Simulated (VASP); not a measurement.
ZrTiN2, 4 atoms in the cell. The typed cell holds 4 atoms: a = 3.159 Å, b = 3.159 Å, c = 4.460 Å, α = 90.00°, β = 90.00°, γ = 90.00°. 

```yaml
Program: VASP 6.6.1
Task: single point
Functional: r2SCAN
Potentials_or_basis: VASP PAW PBE potentials, release 64 (Zr_sv, Ti_sv, N)
Cutoff: 520 eV
k_mesh: 5 × 5 × 4
Occupations: fermi-dirac, width 0.15 eV
Spin: no spin polarisation
Dipole_correction: no
Further_INCAR_settings: ALGO = Normal; EDIFF = 1e-06; NBANDS = 25
```

Potentials or basis: VASP PAW PBE potentials, release 64 (Zr_sv, Ti_sv, N).

Command:

```sh
$ cat potpaw_PBE.64/Zr_sv/POTCAR potpaw_PBE.64/Ti_sv/POTCAR potpaw_PBE.64/N/POTCAR > POTCAR
$ cp INCAR.step1 INCAR
$ mpirun -np 1 vasp_std > vasp.out
$ cp INCAR.step2 INCAR
$ mpirun -np 1 vasp_std > vasp.out
```

Hardware: 1 thread of AMD EPYC 9R45 96-Core Processor (Zen 5) (shared host).

**Question.** How long does it take, and how much memory?

**Answer.** Run time: 2 min on 1 thread of AMD EPYC 9R45 96-Core Processor (Zen 5) (shared host), peak memory 0.17 GiB. Counts: k points 51.
